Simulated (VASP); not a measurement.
# Ge (Fd-3m) in VASP: single point with LDA

Aim: the single point of Ge with LDA.

Everything below comes from runs of VASP 6.6.1. Logs are shortened: lines on timing, memory, paths and dates and some standing lists are left out, and cuts for length are marked.

## Step 1: The cell of the first run

It takes space group Fd-3m (No. 227, cubic). The conventional cell has a = 5.622 Å, b = 5.622 Å, c = 5.622 Å, α = 90.00°, β = 90.00°, γ = 90.00°. Ge (site symmetry -43m) has 4 Ge at 2.43 Å within 3.2 Å.

## Step 2: Single point, LDA

Input file POSCAR:

```
Ge
1.0
    0.0000000000      2.8107739350      2.8107739350
    2.8107739350      0.0000000000      2.8107739350
    2.8107739350      2.8107739350      0.0000000000
Ge
2
Direct
    0.0000000000      0.0000000000      0.0000000000
    0.2500000000      0.2500000000      0.2500000000
```

Input file INCAR.step1:

```
PREC = Accurate ; ENCUT = 410
EDIFF = 1E-6 ; ISMEAR = 0
SIGMA = 0.1 ; LREAL = False
LASPH = True ; NELM = 120
ALGO = Normal ; ISIF = 2
LWAVE = False ; LCHARG = True
NBANDS = 21 ; GGA_COMPAT = False
NEDOS = 2001 ; LORBIT = 11
```

Input file KPOINTS.step1:

```
regular mesh
0
Gamma
  14 14 14
```

Input file INCAR.step2:

```
PREC = Accurate ; ENCUT = 410
EDIFF = 1E-6 ; ISMEAR = -5
SIGMA = 0.1 ; LREAL = False
LASPH = True ; NELM = 120
ALGO = Normal ; ISIF = 2
LWAVE = False ; LCHARG = False
LORBIT = 11 ; NBANDS = 21
NEDOS = 2001 ; ICHARG = 11
GGA_COMPAT = False
```

Input file KPOINTS.step2:

```
regular mesh
0
Gamma
  21 21 21
```

Potentials or basis: VASP PAW LDA potentials, release 64 (Ge_d).

The run is started by

```console
cat potpaw_LDA.64/Ge_d/POTCAR > POTCAR
cp INCAR.step1 INCAR
cp KPOINTS.step1 KPOINTS
mpirun -np 1 vasp_std > vasp.out
cp INCAR.step2 INCAR
cp KPOINTS.step2 KPOINTS
mpirun -np 1 vasp_std > vasp.out
```

OUTCAR:

```text
PREC = Accurate
   ENCUT = 410
   EDIFF = 1E-6
   ISMEAR = -5
   LREAL = False
   LASPH = True
   NELM = 120
   ISIF = 2
   LORBIT = 11
   ICHARG = 11

 ion  position               nearest neighbor table
   1  0.000  0.000  0.000-   2 2.43   2 2.43   2 2.43   2 2.43
   2  0.250  0.250  0.250-   1 2.43   1 2.43   1 2.43   1 2.43

  LATTYP: Found a face centered cubic cell.
 ALAT       =     5.6215478700

  Lattice vectors:

 A1 = (   0.0000000000,   2.8107739350,   2.8107739350)
 A2 = (   2.8107739350,   0.0000000000,   2.8107739350)
 A3 = (   2.8107739350,   2.8107739350,   0.0000000000)

Analysis of symmetry for initial positions (statically):
=====================================================================
 Subroutine PRICEL returns:
 Original cell was already a primitive cell.

 Routine SETGRP: Setting up the symmetry group for a
 face centered cubic supercell.

 Subroutine GETGRP returns: Found 48 space group operations
 (whereof 24 operations were pure point group operations)
 out of a pool of 48 trial point group operations.

The static configuration has the point symmetry T_d .
 The point group associated with its full space group is O_h .

Analysis of symmetry for dynamics (positions and initial velocities):
=====================================================================
 Subroutine PRICEL returns:
 Original cell was already a primitive cell.

 Routine SETGRP: Setting up the symmetry group for a
 face centered cubic supercell.

 Subroutine GETGRP returns: Found 48 space group operations
 (whereof 24 operations were pure point group operations)
 out of a pool of 48 trial point group operations.

The dynamic configuration has the point symmetry T_d .
 The point group associated with its full space group is O_h .

 Subroutine INISYM returns: Found 48 space group operations
 (whereof 24 operations are pure point group operations),
 and found     1 'primitive' translations

----------------------------------------------------------------------------------------

                                     Primitive cell

  volume of cell :      44.4128

  direct lattice vectors                    reciprocal lattice vectors
     0.000000000  2.810773935  2.810773935    -0.177886949  0.177886949  0.177886949
     2.810773935  0.000000000  2.810773935     0.177886949 -0.177886949  0.177886949
     2.810773935  2.810773935  0.000000000     0.177886949  0.177886949 -0.177886949

  length of vectors
     3.975034620  3.975034620  3.975034620     0.308109234  0.308109234  0.308109234

  position of ions in fractional coordinates (direct lattice)
     0.000000000  0.000000000  0.000000000
     0.250000000  0.250000000  0.250000000

  ion indices of the primitive-cell ions
   primitive index   ion index
                 1           1
                 2           2

----------------------------------------------------------------------------------------

 KPOINTS: regular mesh

Automatic generation of k-mesh.
 Grid dimensions read from file:
 generate k-points for:   21   21   21

 Generating k-lattice:

  Cartesian coordinates                     Fractional coordinates (reciprocal lattice)
    -0.008470807  0.008470807  0.008470807     0.047619048  0.000000000  0.000000000
     0.008470807 -0.008470807  0.008470807     0.000000000  0.047619048  0.000000000
     0.008470807  0.008470807 -0.008470807     0.000000000  0.000000000  0.047619048

  Length of vectors
     0.014671868  0.014671868  0.014671868

  Shift w.r.t. Gamma in fractional coordinates (k-lattice)
     0.000000000  0.000000000  0.000000000

 TETIRR: Found   1276 inequivalent tetrahedra from    55566

 Subroutine IBZKPT returns following result:
 ===========================================

 Found    286 irreducible k-points:

 Following reciprocal coordinates:
            Coordinates               Weight
  0.000000  0.000000  0.000000      1.000000
  0.047619  0.000000  0.000000      8.000000
  0.095238  0.000000  0.000000      8.000000
  0.142857  0.000000  0.000000      8.000000
  0.190476  0.000000  0.000000      8.000000
  0.238095  0.000000  0.000000      8.000000
[... 16 lines left out ...]
 -0.428571  0.047619  0.000000     24.000000
 -0.380952  0.047619  0.000000     24.000000
 [... further k-points ...]
   k-points           NKPTS =    286   k-points in BZ     NKDIM =    286   number of bands    NBANDS=     21
   number of dos      NEDOS =   2001   number of ions     NIONS =      2
   total plane-waves  NPLWV =  21952
   dimension x,y,z NGX =    28 NGY =   28 NGZ =   28
   dimension x,y,z NGXF=    56 NGYF=   56 NGZF=   56
   ions per type =               2
   NGX,Y,Z   is equivalent  to a cutoff of  11.71, 11.71, 11.71 a.u.
   NGXF,Y,Z  is equivalent  to a cutoff of  23.42, 23.42, 23.42 a.u.
 SYSTEM =  unknown system
   PREC   = accura    normal or accurate (medium, high low for compatibility)
   ISTART =      0    job   : 0-new  1-cont  2-samecut
   ICHARG =     11    charge: 1-file 2-atom 10-const
   ISPIN  =      1    spin polarized calculation?
   LNONCOLLINEAR =      F non collinear calculations
   LSORBIT =      F    spin-orbit coupling
   LASPH  =      T    aspherical Exc in radial PAW
   ENCUT  =  410.0 eV  30.13 Ry    5.49 a.u.   6.56  6.56  6.56*2*pi/ulx,y,z
   NELM   =    120;   NELMIN=  2; NELMDL=  0     # of ELM steps
   EDIFF  = 0.1E-05   stopping-criterion for ELM
   LREAL  =      F    real-space projection
   EDIFFG = 0.1E-04   stopping-criterion for IOM
   NSW    =      0    number of steps for IOM
   IBRION =     -1    ionic relax: 0-MD 1-quasi-New 2-CG
   NFREE  =      0    steps in history (QN), initial steepest desc. (CG)
   ISIF   =      2    stress and relaxation
   ISYM   =      2    0-nonsym 1-usesym 2-fastsym
   POTIM  = 0.5000    time-step for ionic-motion
   TEBEG  =    0.0;   TEEND  =   0.0 temperature during run
   PSTRESS=    0.0 pullay stress
   NELECT =      28.0000    total number of electrons
   NUPDOWN=      -1.0000    fix difference up-down
   EMIN   =  10.00;   EMAX   =-10.00  energy-range for DOS
   EFERMI =   0.00;   METHOD = LEGACY
   ISMEAR =    -5;   SIGMA  =   0.10  broadening in eV -4-tet -1-fermi 0-gaus
   EFERMI_NEDOS =   21; number of points for ismear=-14 and -15
   IALGO  =     38    algorithm
   IMIX   =      4    mixing-type and parameters
     AMIX     =   0.40;   BMIX     =  1.00
     AMIX_MAG =   1.60;   BMIX_MAG =  1.00
  volume/ion in A,a.u.               =      22.21       149.86
  Fermi-wavevector in a.u.,A,eV,Ry     =   1.403756  2.652714 26.810697  1.970531
  Thomas-Fermi vector in A             =   2.526386
   LORBIT       =     11    0 simple, 1 ext, 2 COOP (PROOUT), +10 PAW based schemes
   GGA     = CA    functional components
   LHFCALC =     F    Hartree Fock is set to
   AEXX    =    0.0000 exact exchange contribution
   IVDW    =     0    specifies the selected vdW correction
   LEPSILON=     F    determine dielectric tensor
   LRPA    =     F    only Hartree local field effects (RPA)
 non-spin polarized calculation
 Fermi weights with tetrahedron method with Bloechl corrections
  energy-cutoff  :      410.00
  volume of cell :       44.41
 maximum number of plane-waves:       871

 number of electron      28.0000006 magnetization

 Free energy of the ion-electron system (eV)
  ---------------------------------------------------
  ext. energy  EPLUGINS =         0.00000000
  ---------------------------------------------------
  free energy    TOTEN  =       -10.39410948 eV

  energy without entropy =      -10.39410948  energy(sigma->0) =      -10.39410948

 E-fermi :   4.9201     XC(G=0): -10.3798

 val. band max:        4.9099415672   @ k =   0.0000   0.0000   0.0000
 cond. band min:       4.9448613770   @ k =   0.0000   0.0000   0.0000
 fundamental gap:      0.0349198098
 Fermi energy:         4.9200761850

 k-point     1 :       0.0000    0.0000    0.0000
  band No.  band energies     occupation
      1     -20.0514      2.00000
      2     -20.0514      2.00000
      3     -20.0514      2.00000
      4     -20.0129      2.00000
      5     -20.0129      2.00000
      6     -19.7930      2.00000
[... 13 lines left out ...]
     20      14.5158      0.00000
     21      14.5158      0.00000

 k-point     2 :       0.0476    0.0000    0.0000
  band No.  band energies     occupation
      1     -20.0531      2.00000
      2     -20.0531      2.00000
      3     -20.0510      2.00000
      4     -20.0107      2.00000
      5     -20.0107      2.00000
      6     -19.7955      2.00000
[... 13 lines left out ...]
     20      14.2279      0.00000
     21      14.2279      0.00000

 k-point     3 :       0.0952    0.0000    0.0000
  band No.  band energies     occupation
      1     -20.0570      2.00000
      2     -20.0570      2.00000
      3     -20.0501      2.00000
      4     -20.0051      2.00000
      5     -20.0051      2.00000
      6     -19.8008      2.00000
[... 13 lines left out ...]
     20      13.7800      0.00000
     21      13.7800      0.00000
[... 457 lines left out ...]
 k-point    23 :      -0.4286    0.0476    0.0000
  band No.  band energies     occupation
      1     -20.0786      2.00000
      2     -20.0780      2.00000
      3     -20.0306      2.00000
      4     -19.9695      2.00000
      5     -19.9660      2.00000
      6     -19.8304      2.00000
[... 13 lines left out ...]
     20      15.1101      0.00000
     21      16.0991      0.00000

 k-point    24 :      -0.3810    0.0476    0.0000
  band No.  band energies     occupation
      1     -20.0778      2.00000
      2     -20.0773      2.00000
      3     -20.0322      2.00000
      4     -19.9719      2.00000
      5     -19.9664      2.00000
      6     -19.8312      2.00000
[... 13 lines left out ...]
     20      14.3267      0.00000
     21      15.5523      0.00000

 [... further k-points ...]

------------------------ aborting loop because EDIFF is reached ----------------------------------------

  FORCE on cell =-STRESS in cart. coord.  units (eV):
  Direction    XX          YY          ZZ          XY          YZ          ZX
  --------------------------------------------------------------------------------------
  -------------------------------------------------------------------------------------
  Total       -0.0753423     -0.0753423     -0.0753423      0.0000000      0.0000000     -0.0000000
  in kB       -2.7179526     -2.7179526     -2.7179526      0.0000000      0.0000000     -0.0000000
  external PRESSURE =      -2.7179526 kB  Pullay stress =       0.0000000 kB

 VOLUME and BASIS-vectors are now :
 -----------------------------------------------------------------------------
  energy-cutoff  :      410.00
  volume of cell :       44.41
      direct lattice vectors                 reciprocal lattice vectors
     0.000000000  2.810773935  2.810773935    -0.177886949  0.177886949  0.177886949
     2.810773935  0.000000000  2.810773935     0.177886949 -0.177886949  0.177886949
     2.810773935  2.810773935  0.000000000     0.177886949  0.177886949 -0.177886949

 POSITION                                       TOTAL-FORCE (eV/Angst)
 -----------------------------------------------------------------------------------
      0.00000      0.00000      0.00000        -0.000000      0.000000      0.000000
      1.40539      1.40539      1.40539         0.000000     -0.000000     -0.000000
 -----------------------------------------------------------------------------------
    total drift:                                0.000000      0.000000      0.000000

  FREE ENERGIE OF THE ION-ELECTRON SYSTEM (eV)
  ---------------------------------------------------
  free  energy   TOTEN  =       -10.3941094792 eV

  energy  without entropy=      -10.3941094792  energy(sigma->0) =      -10.39410948

 total charge

# of ion       s       p       d       tot
------------------------------------------
    1        1.139   1.284  10.026  12.449
    2        1.139   1.284  10.026  12.449
--------------------------------------------------
tot          2.279   2.568  20.051  24.898
```

Wall time 90 s (1 thread of Intel Xeon Platinum 8488C (Sapphire Rapids), shared host); peak memory 0.25 GiB.

What came out:

- Valence electrons inside the program's atomic spheres: Ge 12.45
